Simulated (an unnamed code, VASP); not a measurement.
One calculation of SiNi3, two programs

The input INCAR:

```
ALGO = Normal
EDIFF = 1E-6
ENCUT = 690
GGA = PE
GGA_COMPAT = False
ISIF = 2
ISMEAR = -1
ISPIN = 2
LASPH = True
LCHARG = False
LMAXMIX = 4
LORBIT = 11
LREAL = False
LWAVE = False
MAGMOM = 1.26667 1.26667 1.26667 0
NBANDS = 41
NELM = 200
NUPDOWN = 3.8
PREC = Accurate
SIGMA = 0.05
```

The input KPOINTS:

```
k-points
0
Gamma
  6 6 6
```

Contents of POSCAR:

```
SiNi3
1.0
    3.5420000000      0.0000000000      0.0000000000
    0.0000000000      3.5420000000      0.0000000000
    0.0000000000      0.0000000000      3.5420000000
Ni Si
3 1
Direct
    0.5000000000      0.5000000000      0.0000000000
    0.5000000000      0.0000000000      0.5000000000
    0.0000000000      0.5000000000      0.5000000000
    0.0000000000      0.0000000000      0.0000000000
```

input.yaml

```yaml
crystal:
  lattice:
    - [3.542, 0.0, 0.0]
    - [0.0, 3.542, 0.0]
    - [0.0, 0.0, 3.542]
  atoms:
    - { symbol: Ni, position: [0.5, 0.5, 0.0], spin: 1.2666666667 }
    - { symbol: Ni, position: [0.5, 0.0, 0.5], spin: 1.2666666667 }
    - { symbol: Ni, position: [0.0, 0.5, 0.5], spin: 1.2666666667 }
    - { symbol: Si, position: [0.0, 0.0, 0.0] }
hamiltonian:
  xc: pbe
  pseudopotentials: { kind: paw }
magnetization:
  spin_polarized: true
  initial_magnetization: 3.8
  spin_locking: { lock_magnetization: hard }
kpoints:
  mp_grid: { grid: [6, 6, 6] }
scf:
  occupations: { method: fermi_dirac, width: 0.05 }
  lower_state_search: "off"
output:
  forces: true
  stress: true
  eigenvalues: true
```

Alike in both runs: task single point; functional PBE; k mesh 6 × 6 × 6; occupations fermi-dirac, width 0.05 eV; collinear spin; fixed moment 3.8 μB.

|  | VASP | unnamed code |
| --- | --- | --- |
| version | VASP 6.6.1 | unnamed code |
| potentials or method | VASP PAW PBE potentials, release 64 (Ni_sv_GW, Si) | unnamed-code PAW |
| plane-wave cutoff (eV) | 690 | 420 |
| valence electrons in the cell | 58 | 58 |

|  | VASP | unnamed code | unnamed code less VASP |
| --- | --- | --- | --- |
| pressure (GPa) | 6.1 | 6.9 | +0.78 |
| net moment per atom (μB) | 0.95 | 0.95 | 0.000 |
| size of the moment on the site where the two differ most (μB) | 0.22 | 0.27 | +0.049 |

Site moments also hang on the region over which each program counts them.

Cost of the runs:

- unnamed code: 1.9 s of wall time on 2 threads of an Arm Neoverse V2, started by `dft run input.yaml --threads 2 --pin off --max-ram 5632MiB --backend cpu --events-out ev --progress --plain --runs-dir out`.

Each time is that of a single run on a host shared with other jobs, which can slow it. A time includes anything else that the run computed. The unnamed code was a development build.
